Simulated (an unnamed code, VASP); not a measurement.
# Two plane-wave programs on Cd

```
Cd
1.0
     2.94304    0.00000    0.00000
    -1.47152    2.54875    0.00000
     0.00000    0.00000    5.61660
Cd
2
Direct
  0.33333 0.66667 0.25000
  0.66667 0.33333 0.75000
```

Alike in both runs: functional PBEsol; k mesh 18 × 18 × 8; occupations gaussian, width 0.1 eV; no spin polarisation.

The unnamed code relaxed the structure, and its values are those at the end. VASP's run is a single point on that final structure, the one shown.

```csv
,VASP,unnamed code
version,VASP 6.6.1,unnamed code
potentials or method,"VASP PAW PBE potentials, release 64 (Cd)","scalar-relativistic, plane waves, PAW"
plane-wave cutoff (eV),520,420
valence electrons in the cell,24,40
```

```csv
,VASP,unnamed code,unnamed code less VASP
gap on the k mesh at the Fermi level (eV),none,none,-
pressure (GPa),0.4,0.0,-0.43
```

VASP's potentials were made for PBE, not for PBEsol. A gap of «none» marks a metal or a gap that the smearing closes. VASP's potentials hold 24 valence electrons a cell and the unnamed code's 40, so a difference there can come from the potentials and not from the codes.

Cost of the runs:

- unnamed code: 31 s of wall time on 1 thread of an Intel Xeon 6975P-C (Granite Rapids), started by `dft run input.yaml --threads 1 --pin off --max-ram 2560MiB --backend cpu --events-out ev --progress --plain --runs-dir out`.

Each time is that of a single run on a host shared with other jobs, which can slow it. The unnamed code's time covers its whole relaxation, of 6 steps. The unnamed code was a development build.
